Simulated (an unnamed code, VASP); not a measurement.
## Zn36H2CO38 in VASP and in the unnamed code

```xyz
77
Lattice="9.7500 0.0000 0.0000 0.0000 10.4140 0.0000 0.0000 0.0000 22.0674" Properties=species:S:1:pos:R:3 pbc="T T T"
Zn    1.6250    0.0000    2.5000
Zn    0.0000    2.6035    3.4382
Zn   -0.0120    0.0184    5.3515
Zn    1.6195    2.6544    6.2290
Zn    1.5529    0.0312    8.1756
Zn    0.0009    2.8253    8.8038
Zn    1.6250    5.2070    2.5000
Zn    0.0000    7.8105    3.4382
Zn   -0.0055    5.2500    5.3508
Zn    1.6477    7.8411    6.2670
Zn    1.6058    5.2695    8.2324
Zn    0.0165    8.0149    8.8490
Zn    4.8750    0.0000    2.5000
Zn    3.2500    2.6035    3.4382
Zn    3.2493    0.0400    5.3297
Zn    4.8802    2.6512    6.2278
Zn    4.9494    0.0280    8.1710
Zn    3.2516    2.8840    8.7718
Zn    4.8750    5.2070    2.5000
Zn    3.2500    7.8105    3.4382
Zn    3.2500    5.2390    5.3480
Zn    4.8553    7.8426    6.2595
Zn    4.8957    5.2703    8.2277
Zn    3.2531    7.7018    9.2187
Zn    8.1250    0.0000    2.5000
Zn    6.5000    2.6035    3.4382
Zn    6.5146    0.0191    5.3509
Zn    8.1258    2.6485    6.2397
Zn    8.1268    0.0163    8.2973
Zn    6.4977    2.8229    8.8028
Zn    8.1250    5.2070    2.5000
Zn    6.5000    7.8105    3.4382
Zn    6.5058    5.2487    5.3504
Zn    8.1255    7.8453    6.2594
Zn    8.1232    5.2471    8.2702
Zn    6.4798    8.0142    8.8527
O     1.6250    1.9630    2.5000
O     0.0000    4.5665    3.4382
O    -0.0010    1.9939    5.3668
O     1.6223    4.6267    6.2761
O     1.6404    2.0037    8.1839
O     0.0054    4.6577    9.1083
O     1.6250    7.1700    2.5000
O     0.0000    9.7735    3.4382
O     0.0064    7.2247    5.3750
O     1.6359    9.8322    6.2781
O     1.6483    7.2544    8.1815
O     0.0151    9.8611    9.1499
O     4.8750    1.9630    2.5000
O     3.2500    4.5665    3.4382
O     3.2491    2.0086    5.3667
O     4.8780    4.6234    6.2733
O     4.8595    2.0006    8.1820
O     3.2516    4.7107    9.0951
O     4.8750    7.1700    2.5000
O     3.2500    9.7735    3.4382
O     3.2495    7.2096    5.3521
O     4.8650    9.8333    6.2731
O     4.8577    7.2517    8.1668
O     3.2512    9.8179    9.0759
O     8.1250    1.9630    2.5000
O     6.5000    4.5665    3.4382
O     6.5026    1.9942    5.3665
O     8.1254    4.6265    6.2875
O     8.1255    2.0000    8.1814
O     6.4931    4.6547    9.1081
O     8.1250    7.1700    2.5000
O     6.5000    9.7735    3.4382
O     6.4976    7.2232    5.3719
O     8.1259    9.8285    6.3100
O     8.1240    7.2316    8.2095
O     6.4875    9.8621    9.1468
O     3.3614    7.7854   11.1115
O     3.5550    6.7624   13.0985
C     3.4484    6.7204   11.8849
H     3.4171    5.7437   11.3398
H     3.2624    9.9981   10.0341
```

Alike in both runs: task single point; functional RPBE; k mesh 1 × 1 × 1; occupations gaussian, width 0.03 eV; no spin polarisation.

|  | VASP | unnamed code |
| --- | --- | --- |
| version | VASP 6.6.1 | unnamed code |
| potentials or method | VASP PAW PBE potentials, release 64 (Zn, O, C, H) | scalar-relativistic, plane waves, PAW |
| plane-wave cutoff (eV) | 520 | 420 |
| valence electrons in the cell | 666 | 666 |

VASP gave:

| Item | Value |
| --- | --- |
| rms of the force components (eV/Å) | 0.325 |

Q: What did the unnamed code give for the same quantities?

A: rms of the force components (eV/Å): 0.322.

VASP's potentials were made for PBE, not for RPBE.

Noted on VASP's run: the standard files for N, O and F lose accuracy on very short bonds.

Run times:

- unnamed code: 6 s of wall time on 1 NVIDIA H100 GPU, with 4 threads of an AMD EPYC 7R13 (Zen 3).

Each time is that of a single run on a shared host, so it is rough. A time includes anything else that the run computed. The unnamed code was a development build. These times show the scale of the cost.
